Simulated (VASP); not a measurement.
A run of VASP 6.6.1:

Contents of INCAR:

```
PREC = Accurate
ENCUT = 520
EDIFF = 1E-7
ISMEAR = 0
SIGMA = 0.1
LREAL = F
LASPH = T
NELM = 150
ALGO = Normal
ISIF = 2
LWAVE = F
LCHARG = F
ISPIN = 2
MAGMOM = 0 0 0 0 0 0 1
LORBIT = 11
LMAXMIX = 4
LDIPOL = T
IDIPOL = 3
DIPOL = 0.5 0.5 0.315
NBANDS = 50
```

Contents of KPOINTS:

```
Automatic mesh
0
Gamma
  6 6 1
```

File POSCAR:

```
Ta6F
1.0
    4.6002247516      0.0000000000      0.0000000000
   -2.3001123758      3.9839114980      0.0000000000
    0.0000000000      0.0000000000     21.4017722141
Ta F
6 1
Direct
    0.6666666667      0.3333333333      0.1869004099
    0.3333333333      0.6666666667      0.2307760729
    0.0000000000      0.0000000000      0.2746517360
    0.6666666667      0.3333333333      0.3157775353
    0.3333333333      0.6666666667      0.3543568624
    0.0000000000      0.0000000000      0.3925736677
    0.2222222222     -0.2222222222      0.4533163010
```

Potentials or basis: VASP PAW LDA potentials, release 64 (Ta_pv, F).

Launch:

```console
$ cat potpaw_LDA.64/Ta_pv/POTCAR potpaw_LDA.64/F/POTCAR > POTCAR
$ mpirun -np 1 vasp_std > vasp.out
```

Hardware: 1 thread of AMD EPYC (Zen 3) (shared host).

Estimate the wall time of this run.

Run time: 34 min on 1 thread of AMD EPYC (Zen 3), with other jobs on the host, peak memory 0.61 GiB. Counts: scf iterations 39, k points 13.
